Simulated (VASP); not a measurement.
# Cr (P6/mmm) in VASP: relaxation of cell and atoms with PBE

Aim: the relaxation of cell and atoms of Cr with PBE.

Program: VASP 6.6.1. These are calculated values, not measurements. Logs are shortened: lines on timing, memory, paths and dates and some standing lists are left out, and cuts for length are marked.

### Step 1. The cell of the first run

It takes space group P6/mmm (No. 191, hexagonal). The conventional cell has a = 2.450 Å, b = 2.450 Å, c = 2.303 Å, α = 90.00°, β = 90.00°, γ = 120.00°. Within 3.0 Å of Cr (site symmetry 6/mmm) lie 8 Cr at 2.30 to 2.45 Å.

This isn't the form of Cr at room conditions, which is bcc.

### Step 2. Relaxation of cell and atoms, PBE, collinear spin, ferromagnetic start, target pressure 0.8 GPa, at which the enthalpy is minimised

INCAR

```
ALGO = Normal
EDIFF = 1E-6
EDIFFG = -0.005
ENCUT = 600
GGA = PE
IBRION = 2
ISIF = 3
ISMEAR = -1
ISPIN = 2
LASPH = True
LCHARG = False
LMAXMIX = 4
LORBIT = 11
LREAL = False
LWAVE = False
MAGMOM = 2
NELM = 150
NSW = 60
PREC = Accurate
PSTRESS = 8.0
SIGMA = 0.08
```

KPOINTS

```
k-points
0
Gamma
  18 18 16
```

POSCAR

```
Cr
1.0
    2.4504467819      0.0000000000      0.0000000000
   -1.2252233910      2.1221491638      0.0000000000
    0.0000000000      0.0000000000      2.3034199750
Cr
1
Direct
    0.0000000000      0.0000000000      0.0000000000
```

Potentials or basis: VASP PAW PBE potentials, release 64 (Cr_pv).

On the command line:

```bash
$ cat potpaw_PBE.64/Cr_pv/POTCAR > POTCAR
$ mpirun -np 1 vasp_std > vasp.out
```

OUTCAR:

```text
EDIFF = 1E-6
   EDIFFG = -0.005
   ENCUT = 600
   GGA = PE
   IBRION = 2
   ISIF = 3
   ISMEAR = -1
   ISPIN = 2
   LASPH = True
   LORBIT = 11
   LREAL = False
   NELM = 150
   NSW = 60
   PREC = Accurate
   PSTRESS = 8.0

 ion  position               nearest neighbor table
   1  0.000  0.000  0.000-

  LATTYP: Found a hexagonal cell.
 ALAT       =     2.4504467819
 C/A-ratio  =     0.9400000000

  Lattice vectors:

 A1 = (   2.4504467819,   0.0000000000,   0.0000000000)
 A2 = (  -1.2252233910,   2.1221491638,   0.0000000000)
 A3 = (   0.0000000000,   0.0000000000,   2.3034199750)

Analysis of symmetry for initial positions (statically):
=====================================================================
 Subroutine PRICEL returns:
 Original cell was already a primitive cell.

 Routine SETGRP: Setting up the symmetry group for a
 hexagonal supercell.

 Subroutine GETGRP returns: Found 24 space group operations
 (whereof 24 operations were pure point group operations)
 out of a pool of 24 trial point group operations.

The static configuration has the point symmetry D_6h.

Analysis of symmetry for dynamics (positions and initial velocities):
=====================================================================
 Subroutine PRICEL returns:
 Original cell was already a primitive cell.

 Routine SETGRP: Setting up the symmetry group for a
 hexagonal supercell.

 Subroutine GETGRP returns: Found 24 space group operations
 (whereof 24 operations were pure point group operations)
 out of a pool of 24 trial point group operations.

The dynamic configuration has the point symmetry D_6h.

Analysis of structural, dynamic, and magnetic symmetry:
=====================================================================
 Subroutine PRICEL returns:
 Original cell was already a primitive cell.

 Routine SETGRP: Setting up the symmetry group for a
 hexagonal supercell.

 Subroutine GETGRP returns: Found 24 space group operations
 (whereof 24 operations were pure point group operations)
 out of a pool of 24 trial point group operations.

The overall configuration has the point symmetry D_6h.

 Subroutine INISYM returns: Found 24 space group operations
 (whereof 24 operations are pure point group operations),
 and found     1 'primitive' translations

----------------------------------------------------------------------------------------

                                     Primitive cell

  volume of cell :      11.9783

  direct lattice vectors                    reciprocal lattice vectors
     2.450446782  0.000000000  0.000000000     0.408088846  0.235610205  0.000000000
    -1.225223391  2.122149164  0.000000000     0.000000000  0.471220410  0.000000000
     0.000000000  0.000000000  2.303419975     0.000000000  0.000000000  0.434137070

  length of vectors
     2.450446782  2.450446782  2.303419975     0.471220410  0.471220410  0.434137070

  position of ions in fractional coordinates (direct lattice)
     0.000000000  0.000000000  0.000000000

  ion indices of the primitive-cell ions
   primitive index   ion index
                 1           1

----------------------------------------------------------------------------------------

 KPOINTS: k-points

Automatic generation of k-mesh.
 Grid dimensions read from file:
 generate k-points for:   18   18   16

 Generating k-lattice:

  Cartesian coordinates                     Fractional coordinates (reciprocal lattice)
     0.022671603  0.013089456  0.000000000     0.055555556  0.000000000  0.000000000
     0.000000000  0.026178912  0.000000000     0.000000000  0.055555556  0.000000000
     0.000000000  0.000000000  0.027133567     0.000000000  0.000000000  0.062500000

  Length of vectors
     0.026178912  0.026178912  0.027133567

  Shift w.r.t. Gamma in fractional coordinates (k-lattice)
     0.000000000  0.000000000  0.000000000

 Subroutine IBZKPT returns following result:
 ===========================================

 Found    333 irreducible k-points:

 Following reciprocal coordinates:
            Coordinates               Weight
  0.000000  0.000000  0.000000      1.000000
  0.055556  0.000000  0.000000      6.000000
  0.111111  0.000000  0.000000      6.000000
  0.166667  0.000000  0.000000      6.000000
  0.222222  0.000000  0.000000      6.000000
  0.277778 -0.000000  0.000000      6.000000
[... 16 lines left out ...]
  0.333333  0.111111  0.000000     12.000000
  0.388889  0.111111  0.000000     12.000000
 [... further k-points ...]
   k-points           NKPTS =    333   k-points in BZ     NKDIM =    333   number of bands    NBANDS=     11
   number of dos      NEDOS =    301   number of ions     NIONS =      1
   total plane-waves  NPLWV =   7200
   dimension x,y,z NGX =    20 NGY =   20 NGZ =   18
   dimension x,y,z NGXF=    40 NGYF=   40 NGZF=   36
   ions per type =               1
   NGX,Y,Z   is equivalent  to a cutoff of  13.57, 13.57, 12.99 a.u.
   NGXF,Y,Z  is equivalent  to a cutoff of  27.14, 27.14, 25.98 a.u.
 SYSTEM =  unknown system
   PREC   = accura    normal or accurate (medium, high low for compatibility)
   ISTART =      0    job   : 0-new  1-cont  2-samecut
   ICHARG =      2    charge: 1-file 2-atom 10-const
   ISPIN  =      2    spin polarized calculation?
   LNONCOLLINEAR =      F non collinear calculations
   LSORBIT =      F    spin-orbit coupling
   LASPH  =      T    aspherical Exc in radial PAW
   ENCUT  =  600.0 eV  44.10 Ry    6.64 a.u.   4.89  4.89  4.60*2*pi/ulx,y,z
   NELM   =    150;   NELMIN=  2; NELMDL= -5     # of ELM steps
   EDIFF  = 0.1E-05   stopping-criterion for ELM
   LREAL  =      F    real-space projection
   EDIFFG = -.5E-02   stopping-criterion for IOM
   NSW    =     60    number of steps for IOM
   IBRION =      2    ionic relax: 0-MD 1-quasi-New 2-CG
   NFREE  =      1    steps in history (QN), initial steepest desc. (CG)
   ISIF   =      3    stress and relaxation
   ISYM   =      2    0-nonsym 1-usesym 2-fastsym
   POTIM  = 0.5000    time-step for ionic-motion
   TEBEG  =    0.0;   TEEND  =   0.0 temperature during run
   PSTRESS=    8.0 pullay stress
   NELECT =      12.0000    total number of electrons
   NUPDOWN=      -1.0000    fix difference up-down
   EMIN   =  10.00;   EMAX   =-10.00  energy-range for DOS
   EFERMI =   0.00;   METHOD = LEGACY
   ISMEAR =    -1;   SIGMA  =   0.08  broadening in eV -4-tet -1-fermi 0-gaus
   EFERMI_NEDOS =   21; number of points for ismear=-14 and -15
   IALGO  =     38    algorithm
   IMIX   =      4    mixing-type and parameters
     AMIX     =   0.40;   BMIX     =  1.00
     AMIX_MAG =   1.60;   BMIX_MAG =  1.00
  volume/ion in A,a.u.               =      11.98        80.83
  Fermi-wavevector in a.u.,A,eV,Ry     =   1.638088  3.095537 36.508938  2.683331
  Thomas-Fermi vector in A             =   2.729119
   LORBIT       =     11    0 simple, 1 ext, 2 COOP (PROOUT), +10 PAW based schemes
   GGA     = PE    functional components
   LHFCALC =     F    Hartree Fock is set to
   AEXX    =    0.0000 exact exchange contribution
   IVDW    =     0    specifies the selected vdW correction
   LEPSILON=     F    determine dielectric tensor
   LRPA    =     F    only Hartree local field effects (RPA)
 conjugate gradient relaxation of ions
 spin polarized calculation
  energy-cutoff  :      600.00
  volume of cell :       11.98
 maximum number of plane-waves:       414
 NGX is ok and might be reduce to    20

--------------------------------------- Ionic step        1  -------------------------------------------

 number of electron      11.9999989 magnetization      -0.0014629

 number of electron      11.9999989 magnetization       0.0001921

 Free energy of the ion-electron system (eV)
  ---------------------------------------------------
  ext. energy  EPLUGINS =         0.00000000
  ---------------------------------------------------
  free energy    TOTEN  =        -8.75362330 eV

  energy without entropy =       -8.72629847  energy(sigma->0) =       -8.73996088

------------------------ aborting loop because EDIFF is reached ----------------------------------------

  FORCE on cell =-STRESS in cart. coord.  units (eV):
  Direction    XX          YY          ZZ          XY          YZ          ZX
  --------------------------------------------------------------------------------------
  -------------------------------------------------------------------------------------
  Total        0.9014574      0.9014574     -0.3814078     -0.0000000     -0.0000000      0.0000000
  in kB      120.5761657    120.5761657    -51.0159331     -0.0000000     -0.0000000      0.0000000
  external PRESSURE =      55.3787995 kB  Pullay stress =       8.0000000 kB

 VOLUME and BASIS-vectors are now :
 -----------------------------------------------------------------------------
  energy-cutoff  :      600.00
  volume of cell :       11.98
      direct lattice vectors                 reciprocal lattice vectors
     2.450446782  0.000000000  0.000000000     0.408088846  0.235610205  0.000000000
    -1.225223391  2.122149164  0.000000000     0.000000000  0.471220410  0.000000000
     0.000000000  0.000000000  2.303419975     0.000000000  0.000000000  0.434137070
[... 7 lines left out ...]
  FREE ENERGIE OF THE ION-ELECTRON SYSTEM (eV)
  ---------------------------------------------------
  free  energy   TOTEN  =        -8.7536232951 eV

  energy  without entropy=       -8.7262984682  energy(sigma->0) =       -8.73996088

  enthalpy is  TOTEN    =        -8.6938133071 eV   P V=        0.0598099880

--------------------------------------- Ionic step        2  -------------------------------------------

 number of electron      12.0000011 magnetization      -0.0000062

 number of electron      12.0000011 magnetization       0.0000026

 E-fermi :   9.6901     XC(G=0): -13.0484

 val. band max:        9.6891297650   @ k =   0.0556   0.0556   0.5000
 cond. band min:       9.6955742062   @ k =   0.4444   0.1111   0.2500
 fundamental gap:      0.0064444412
 Fermi energy:         9.6901196390

 spin component 1

 k-point     1 :       0.0000    0.0000    0.0000
  band No.  band energies     occupation
      1     -32.9116      1.00000
      2     -32.9116      1.00000
      3     -32.6456      1.00000
      4       2.3067      1.00000
      5       6.5431      1.00000
      6       9.1343      0.99904
      7       9.1343      0.99904
      8      12.2867      0.00000
      9      12.2867      0.00000
     10      17.2217      0.00000
     11      28.1938      0.00000

 k-point     2 :       0.0556    0.0000    0.0000
  band No.  band energies     occupation
      1     -32.9332      1.00000
      2     -32.9165      1.00000
      3     -32.6436      1.00000
      4       2.4185      1.00000
      5       6.5737      1.00000
      6       9.0580      0.99963
      7       9.2071      0.99762
      8      12.2392      0.00000
      9      12.2780      0.00000
     10      17.2216      0.00000
     11      28.1088      0.00000
[... 871 lines left out ...]
  FREE ENERGIE OF THE ION-ELECTRON SYSTEM (eV)
  ---------------------------------------------------
  free  energy   TOTEN  =        -8.7808154578 eV

  energy  without entropy=       -8.7491610855  energy(sigma->0) =       -8.76498827

  enthalpy is  TOTEN    =        -8.7196728483 eV   P V=        0.0611426095

--------------------------------------- Ionic step        8  -------------------------------------------

 number of electron      12.0000008 magnetization      -0.0000045

 number of electron      12.0000008 magnetization       0.0000115

 Free energy of the ion-electron system (eV)
  ---------------------------------------------------
  ext. energy  EPLUGINS =         0.00000000
  ---------------------------------------------------
  free energy    TOTEN  =        -8.78078276 eV

  energy without entropy =       -8.74917315  energy(sigma->0) =       -8.76497795

 E-fermi :  10.1846     XC(G=0): -13.2549

 val. band max:       10.1806583655   @ k =   0.3333   0.1111   0.3125
 cond. band min:      10.1853766904   @ k =   0.3889   0.1111   0.2500
 fundamental gap:      0.0047183250
 Fermi energy:        10.1845937963

 spin component 1

 k-point     1 :       0.0000    0.0000    0.0000
  band No.  band energies     occupation
      1     -32.3713      1.00000
      2     -32.3713      1.00000
      3     -32.1175      1.00000
      4       2.6587      1.00000
      5       6.8954      1.00000
      6       9.5944      0.99937
      7       9.5944      0.99937
      8      12.8872      0.00000
      9      12.8872      0.00000
     10      17.7362      0.00000
     11      28.9853      0.00000

 k-point     2 :       0.0556    0.0000    0.0000
  band No.  band energies     occupation
      1     -32.3962      1.00000
      2     -32.3769      1.00000
      3     -32.1152      1.00000
      4       2.7748      1.00000
      5       6.9286      1.00000
      6       9.5133      0.99977
      7       9.6715      0.99836
      8      12.8353      0.00000
      9      12.8778      0.00000
     10      17.7362      0.00000
     11      28.9201      0.00000
[... 670 lines left out ...]
 POSITION                                       TOTAL-FORCE (eV/Angst)
 -----------------------------------------------------------------------------------
      0.00000     -0.00000      0.00000        -0.000000      0.000000      0.000000
 -----------------------------------------------------------------------------------
    total drift:                               -0.000000      0.000000     -0.000000

  FREE ENERGIE OF THE ION-ELECTRON SYSTEM (eV)
  ---------------------------------------------------
  free  energy   TOTEN  =        -8.7807827568 eV

  energy  without entropy=       -8.7491731529  energy(sigma->0) =       -8.76497795

  enthalpy is  TOTEN    =        -8.7196785904 eV   P V=        0.0611041664

 reached required accuracy - stopping structural energy minimisation

 total charge

# of ion       s       p       d       tot
------------------------------------------
    1        0.428   6.328   4.323  11.079

 magnetization (x)

# of ion       s       p       d       tot
------------------------------------------
    1       -0.000   0.000  -0.000  -0.000
```

Run time: 2.2 min. Hardware: 1 thread of AMD EPYC 9R45 (Zen 5), shared host; peak memory 0.18 GiB.

What came out:

* Free energy: -8.7808 eV
* Relaxed volume: 12.24 Å³/atom
* Relaxed cell: a = 2.514 Å, b = 2.514 Å, c = 2.236 Å, α = 90.00°, β = 90.00°, γ = 120.00°
* Space group after relaxing (to 0.1 Å): P6/mmm (No. 191)
* Energy change on relaxing (the run minimises the enthalpy): -27.2 meV/atom
* Ionic steps: 8
* Pressure after relaxing: 0.8 GPa
* Band gap on the k mesh: zero (filled and empty bands overlap)
* Net moment: 0.00 μB per cell
* Valence electrons inside the program's atomic spheres: Cr 11.08

The path:
| step | energy change (eV) | largest force (eV/Å) | pressure (GPa) | volume (Å³) |
| --- | --- | --- | --- | --- |
| 1 | 0.0000 | 0.0000 | 6.34 | 11.98 |
| 2 | -0.0186 | 0.0000 | -6.35 | 12.69 |
| 3 | -0.0246 | 0.0000 | -2.19 | 12.42 |
| 4 | -0.0258 | 0.0000 | 2.42 | 12.13 |
| 5 | -0.0271 | 0.0000 | 1.07 | 12.23 |
| 6 | -0.0271 | 0.0000 | 1.06 | 12.22 |
| 7 | -0.0272 | 0.0000 | 0.69 | 12.25 |
| 8 | -0.0272 | 0.0000 | 0.81 | 12.24 |

Final structure:
```cif
data_structure
_symmetry_space_group_name_H-M 'P 1'
_symmetry_Int_Tables_number 1
_cell_length_a 2.5136
_cell_length_b 2.5136
_cell_length_c 2.2364
_cell_angle_alpha 90.000
_cell_angle_beta 90.000
_cell_angle_gamma 120.000
_cell_volume 12.24
loop_
_atom_site_label
_atom_site_type_symbol
_atom_site_fract_x
_atom_site_fract_y
_atom_site_fract_z
_atom_site_occupancy
Cr1 Cr 0.00000 0.00000 0.00000 1
```

Caveat: the cell is relaxed towards a set pressure, so the run minimises the enthalpy, not the energy; the moments typed at the start vanished in this run.
